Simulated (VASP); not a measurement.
# InSe in VASP: single point with PBEsol+D3(BJ)

Aim: the single point of InSe with PBEsol+D3(BJ).

All numbers are computed with VASP 6.6.1; they aren't measurements. Logs are shortened: lines on timing, memory, paths and dates and some standing lists are left out, and cuts for length are marked.

## (1) The cell of the first run

The cell holds a sheet with vacuum, 4 atoms: a = 3.950 Å, b = 3.950 Å, c = 34.520 Å, α = 90.00°, β = 90.00°, γ = 120.00°.

## (2) Single point, PBEsol+D3(BJ)

INCAR

```
  PREC = Accurate
  ENCUT = 400
  EDIFF = 1E-6
  ISMEAR = 0
  SIGMA = 0.03
  LREAL = F
  LASPH = T
  NELM = 120
  ALGO = Normal
  ISIF = 2
  LWAVE = F
  LCHARG = T
  LDIPOL = T
  IDIPOL = 3
  DIPOL = 0.5 0.5 0.280
  GGA = PS
  IVDW = 12
  LELF = T
  LVHAR = T
  LVACPOTAV = T
  NBANDS = 27
  GGA_COMPAT = F
  NELMDL = -8
```

KPOINTS

```
Automatic mesh
0
Gamma
  12 12 1
```

POSCAR

```
InSe
1.0
    3.9499756324      0.0000000000      0.0000000000
   -1.9749878162      3.4207792420      0.0000000000
    0.0000000000      0.0000000000     34.5200000026
Se In
2 2
Direct
    0.6666666667      0.3333333333      0.2028584086
    0.6666666667      0.3333333333      0.3579758903
    0.3333333333      0.6666666667      0.2405375235
    0.3333333333      0.6666666667      0.3202967754
```

Potentials or basis: VASP PAW PBE potentials, release 64 (Se, In_d).

On the command line:

```bash
$ cat potpaw_PBE.64/Se/POTCAR potpaw_PBE.64/In_d/POTCAR > POTCAR
$ mpirun -np 1 vasp_std > vasp.out
```

OUTCAR:

```text
PREC = Accurate
   ENCUT = 400
   EDIFF = 1E-6
   ISMEAR = 0
   LREAL = F
   LASPH = T
   NELM = 120
   ISIF = 2
   GGA = PS
   IVDW = 12
   NELMDL = -8
 IVDW          = 12

 ion  position               nearest neighbor table
   1  0.667  0.333  0.203-   3 2.63   3 2.63   3 2.63
   2  0.667  0.333  0.358-   4 2.63   4 2.63   4 2.63
   3  0.333  0.667  0.241-   1 2.63   1 2.63   1 2.63   4 2.75
   4  0.333  0.667  0.320-   2 2.63   2 2.63   2 2.63   3 2.75

  LATTYP: Found a hexagonal cell.
 ALAT       =     3.9499756324
 C/A-ratio  =     8.7392944198

  Lattice vectors:

 A1 = (   3.9499756324,   0.0000000000,   0.0000000000)
 A2 = (  -1.9749878162,   3.4207792420,   0.0000000000)
 A3 = (   0.0000000000,   0.0000000000,  34.5200000026)

Analysis of symmetry for initial positions (statically):
=====================================================================
 Subroutine PRICEL returns:
 Original cell was already a primitive cell.

 Routine SETGRP: Setting up the symmetry group for a
 hexagonal supercell.

 Subroutine GETGRP returns: Found 12 space group operations
 (whereof  6 operations were pure point group operations)
 out of a pool of 24 trial point group operations.

The static configuration has the point symmetry C_3v.
 The point group associated with its full space group is D_3h.

Analysis of symmetry for dynamics (positions and initial velocities):
=====================================================================
 Subroutine PRICEL returns:
 Original cell was already a primitive cell.

 Routine SETGRP: Setting up the symmetry group for a
 hexagonal supercell.

 Subroutine GETGRP returns: Found 12 space group operations
 (whereof  6 operations were pure point group operations)
 out of a pool of 24 trial point group operations.

The dynamic configuration has the point symmetry C_3v.
 The point group associated with its full space group is D_3h.

 Subroutine INISYM returns: Found 12 space group operations
 (whereof  6 operations are pure point group operations),
 and found     1 'primitive' translations

----------------------------------------------------------------------------------------

                                     Primitive cell

  volume of cell :     466.4341

  direct lattice vectors                    reciprocal lattice vectors
     3.949975632  0.000000000  0.000000000     0.253166119  0.146165527  0.000000000
    -1.974987816  3.420779242  0.000000000     0.000000000  0.292331054  0.000000000
     0.000000000  0.000000000 34.520000003     0.000000000  0.000000000  0.028968714

  length of vectors
     3.949975632  3.949975632 34.520000003     0.292331054  0.292331054  0.028968714

  position of ions in fractional coordinates (direct lattice)
     0.666666667  0.333333333  0.202858409
     0.666666667  0.333333333  0.357975890
     0.333333333  0.666666667  0.240537524
     0.333333333  0.666666667  0.320296775

  ion indices of the primitive-cell ions
   primitive index   ion index
                 1           1
                 2           2
                 3           3
                 4           4

----------------------------------------------------------------------------------------

 KPOINTS: Automatic mesh

Automatic generation of k-mesh.
 Grid dimensions read from file:
 generate k-points for:   12   12    1

 Generating k-lattice:

  Cartesian coordinates                     Fractional coordinates (reciprocal lattice)
     0.021097177  0.012180461  0.000000000     0.083333333  0.000000000  0.000000000
     0.000000000  0.024360921  0.000000000     0.000000000  0.083333333  0.000000000
     0.000000000  0.000000000  0.028968714     0.000000000  0.000000000  1.000000000

  Length of vectors
     0.024360921  0.024360921  0.028968714

  Shift w.r.t. Gamma in fractional coordinates (k-lattice)
     0.000000000  0.000000000  0.000000000

 Subroutine IBZKPT returns following result:
 ===========================================

 Found     19 irreducible k-points:

 Following reciprocal coordinates:
            Coordinates               Weight
  0.000000  0.000000  0.000000      1.000000
  0.083333  0.000000  0.000000      6.000000
  0.166667  0.000000  0.000000      6.000000
  0.250000  0.000000  0.000000      6.000000
  0.333333 -0.000000  0.000000      6.000000
  0.416667  0.000000  0.000000      6.000000
[... 11 lines left out ...]
  0.333333  0.250000  0.000000     12.000000
  0.333333  0.333333  0.000000      2.000000
   k-points           NKPTS =     19   k-points in BZ     NKDIM =     19   number of bands    NBANDS=     27
   number of dos      NEDOS =    301   number of ions     NIONS =      4
   total plane-waves  NPLWV = 188160
   dimension x,y,z NGX =    28 NGY =   28 NGZ =  240
   dimension x,y,z NGXF=    56 NGYF=   56 NGZF=  480
   ions per type =               2   2
   NGX,Y,Z   is equivalent  to a cutoff of  11.78, 11.78, 11.56 a.u.
   NGXF,Y,Z  is equivalent  to a cutoff of  23.57, 23.57, 23.12 a.u.
 SYSTEM =  unknown system
   PREC   = accura    normal or accurate (medium, high low for compatibility)
   ISTART =      0    job   : 0-new  1-cont  2-samecut
   ICHARG =      2    charge: 1-file 2-atom 10-const
   ISPIN  =      1    spin polarized calculation?
   LNONCOLLINEAR =      F non collinear calculations
   LSORBIT =      F    spin-orbit coupling
   LASPH  =      T    aspherical Exc in radial PAW
   ENCUT  =  400.0 eV  29.40 Ry    5.42 a.u.   6.44  6.44 56.29*2*pi/ulx,y,z
   NELM   =    120;   NELMIN=  2; NELMDL= -8     # of ELM steps
   EDIFF  = 0.1E-05   stopping-criterion for ELM
   LREAL  =      F    real-space projection
   EDIFFG = 0.1E-04   stopping-criterion for IOM
   NSW    =      0    number of steps for IOM
   IBRION =     -1    ionic relax: 0-MD 1-quasi-New 2-CG
   NFREE  =      0    steps in history (QN), initial steepest desc. (CG)
   ISIF   =      2    stress and relaxation
   ISYM   =      2    0-nonsym 1-usesym 2-fastsym
   POTIM  = 0.5000    time-step for ionic-motion
   TEBEG  =    0.0;   TEEND  =   0.0 temperature during run
   PSTRESS=    0.0 pullay stress
   NELECT =      38.0000    total number of electrons
   NUPDOWN=      -1.0000    fix difference up-down
   EMIN   =  10.00;   EMAX   =-10.00  energy-range for DOS
   EFERMI =   0.00;   METHOD = LEGACY
   ISMEAR =     0;   SIGMA  =   0.03  broadening in eV -4-tet -1-fermi 0-gaus
   EFERMI_NEDOS =   21; number of points for ismear=-14 and -15
   IALGO  =     38    algorithm
   IMIX   =      4    mixing-type and parameters
     AMIX     =   0.40;   BMIX     =  1.00
     AMIX_MAG =   1.60;   BMIX_MAG =  1.00
  volume/ion in A,a.u.               =     116.61       786.91
  Fermi-wavevector in a.u.,A,eV,Ry     =   0.709696  1.341132  6.852833  0.503669
  Thomas-Fermi vector in A             =   1.796347
   LORBIT       =      0    0 simple, 1 ext, 2 COOP (PROOUT), +10 PAW based schemes
   GGA     = PS    functional components
   LHFCALC =     F    Hartree Fock is set to
   AEXX    =    0.0000 exact exchange contribution
   IVDW    =    12    specifies the selected vdW correction
   LEPSILON=     F    determine dielectric tensor
   LRPA    =     F    only Hartree local field effects (RPA)
 non-spin polarized calculation
 Gauss-broadening in eV      SIGMA  =   0.03
  energy-cutoff  :      400.00
  volume of cell :      466.43
 maximum number of plane-waves:      8539
 NGX is ok and might be reduce to    28
   NGX = 13   NGY = 13   NGZ =113

 dipolmoment           0.000000      0.000000     -0.000005 electrons x Angstroem

 number of electron      38.0000009 magnetization

 dipolmoment           0.000000      0.000000      0.000004 electrons x Angstroem

 Free energy of the ion-electron system (eV)
  ---------------------------------------------------
  ext. energy  EPLUGINS =         0.00000000
  ---------------------------------------------------
  free energy    TOTEN  =       -15.54771924 eV

  energy without entropy =      -15.54771924  energy(sigma->0) =      -15.54771924

 E-fermi :  -3.5540     XC(G=0):  -2.5375

 val. band max:       -3.7590031209   @ k =   0.1667   0.0000   0.0000
 cond. band min:      -1.9241333066   @ k =   0.0000   0.0000   0.0000
 fundamental gap:      1.8348698143
 Fermi energy:        -3.5540297841

 k-point     1 :       0.0000    0.0000    0.0000
  band No.  band energies     occupation
      1     -17.6899      2.00000
      2     -17.4814      2.00000
      3     -17.4814      2.00000
      4     -17.3862      2.00000
      5     -17.3862      2.00000
      6     -17.3772      2.00000
[... 19 lines left out ...]
     26       2.3527      0.00000
     27       2.5002      0.00000

 k-point     2 :       0.0833    0.0000    0.0000
  band No.  band energies     occupation
      1     -17.6897      2.00000
      2     -17.5140      2.00000
      3     -17.4801      2.00000
      4     -17.4253      2.00000
      5     -17.3804      2.00000
      6     -17.3795      2.00000
[... 19 lines left out ...]
     26       2.4422      0.00000
     27       2.4525      0.00000

 k-point     3 :       0.1667    0.0000    0.0000
  band No.  band energies     occupation
      1     -17.6954      2.00000
      2     -17.5808      2.00000
      3     -17.5102      2.00000
      4     -17.4780      2.00000
      5     -17.3859      2.00000
      6     -17.3647      2.00000
[... 19 lines left out ...]
     26       2.3770      0.00000
     27       2.6971      0.00000

 k-point     4 :       0.2500    0.0000    0.0000
  band No.  band energies     occupation
      1     -17.7304      2.00000
      2     -17.6221      2.00000
      3     -17.5979      2.00000
      4     -17.4772      2.00000
      5     -17.3945      2.00000
      6     -17.3432      2.00000
[... 19 lines left out ...]
     26       2.6481      0.00000
     27       3.1252      0.00000
[... 366 lines left out ...]
      4     -17.4982      2.00000
      5     -17.3881      2.00000
      6     -17.3245      2.00000
[... 19 lines left out ...]
     26       3.8930      0.00000
     27       4.0199      0.00000

 k-point    18 :       0.3333    0.2500    0.0000
  band No.  band energies     occupation
      1     -17.8372      2.00000
      2     -17.7319      2.00000
      3     -17.6226      2.00000
      4     -17.5040      2.00000
      5     -17.3835      2.00000
      6     -17.3254      2.00000
[... 19 lines left out ...]
     26       4.2114      0.00000
     27       4.2161      0.00000

 k-point    19 :       0.3333    0.3333    0.0000
  band No.  band energies     occupation
      1     -17.8400      2.00000
      2     -17.7364      2.00000
      3     -17.6218      2.00000
      4     -17.5082      2.00000
      5     -17.3766      2.00000
      6     -17.3319      2.00000
[... 19 lines left out ...]
     26       4.1366      0.00000
     27       4.4281      0.00000

------------------------ aborting loop because EDIFF is reached ----------------------------------------

 Edisp (eV)   -0.83411

 E8    (eV) :    -0.5867

  FORCE on cell =-STRESS in cart. coord.  units (eV):
  Direction    XX          YY          ZZ          XY          YZ          ZX
  --------------------------------------------------------------------------------------
  -------------------------------------------------------------------------------------
  Total       0.02453     0.02453     0.01068     0.00000     0.00000    -0.00000
  in kB       0.08425     0.08425     0.03667     0.00000     0.00000    -0.00000
  external pressure =        0.07 kB  Pullay stress =        0.00 kB

 VOLUME and BASIS-vectors are now :
 -----------------------------------------------------------------------------
  energy-cutoff  :      400.00
  volume of cell :      466.43
      direct lattice vectors                 reciprocal lattice vectors
     3.949975632  0.000000000  0.000000000     0.253166119  0.146165527  0.000000000
    -1.974987816  3.420779242  0.000000000     0.000000000  0.292331054  0.000000000
     0.000000000  0.000000000 34.520000003     0.000000000  0.000000000  0.028968714

 POSITION                                       TOTAL-FORCE (eV/Angst)
 -----------------------------------------------------------------------------------
      1.97499      1.14026      7.00267        -0.000000     -0.000000     -0.020835
      1.97499      1.14026     12.35733        -0.000000      0.000000      0.020835
     -0.00000      2.28052      8.30336         0.000000      0.000000      0.019984
     -0.00000      2.28052     11.05664         0.000000      0.000000     -0.019984
 -----------------------------------------------------------------------------------
    total drift:                                0.000001     -0.000000     -0.000059

  FREE ENERGIE OF THE ION-ELECTRON SYSTEM (eV)
  ---------------------------------------------------
  free  energy   TOTEN  =       -16.3818273654 eV

  energy  without entropy=      -16.3818273654  energy(sigma->0) =      -16.38182737

 vacuum level on the upper side and lower side of the slab         2.298         2.298
```

It took 8.9 min on 1 thread of Intel Xeon 8481C, shared host; peak memory 0.52 GiB.

Results:

```
Free energy                : -16.3818 eV
Largest force              : 0.021 eV/Å
Band gap on the k mesh     : 1.83 eV (least direct gap 1.92 eV)
Dispersion energy per atom : -0.209 eV
```

Forces on the atoms (eV/Å):
```
Se   0.000  0.000 -0.021
Se   0.000  0.000  0.021
In   0.000  0.000  0.020
In   0.000  0.000 -0.020
```

Caveat: the PAW data sets were made with another functional, which shifts forces and pressure a little; spin-orbit coupling is left out, which moves the levels of the heavy elements.
